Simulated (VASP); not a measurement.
Al14SiO24 (a cell with a defect), 39 atoms in the cell. The cell holds a defect, 39 atoms: a = 5.181 Å, b = 10.361 Å, c = 10.361 Å, α = 55.29°, β = 55.29°, γ = 55.29°. 

- Program: VASP 6.6.1
- Task: single point
- Functional: PBE
- Potentials or basis: VASP PAW PBE potentials, release 64 (Si, Al, O)
- Cutoff: 520 eV
- k mesh: 1 × 1 × 1
- Occupations: fermi-dirac, width 0.01 eV
- Spin: collinear spin
- Fixed moment: 2 μB
- Dipole correction: no
- Further INCAR settings: LREAL = Auto; ALGO = Normal; EDIFF = 1e-06; NBANDS = 124

Potentials or basis: VASP PAW PBE potentials, release 64 (Si, Al, O).

Run with:

```bash
$ cat potpaw_PBE.64/Si/POTCAR potpaw_PBE.64/Al/POTCAR potpaw_PBE.64/O/POTCAR > POTCAR
$ mpirun -np 1 vasp_gam > vasp.out
```

Hardware: 1 thread of Intel Xeon 8481C (shared host).

Q: How long does it take, and how much memory?

A: Run time: 7.1 min on 1 thread of Intel Xeon 8481C, on a shared host, peak memory 0.74 GiB. Counts: scf iterations 21, k points 1.
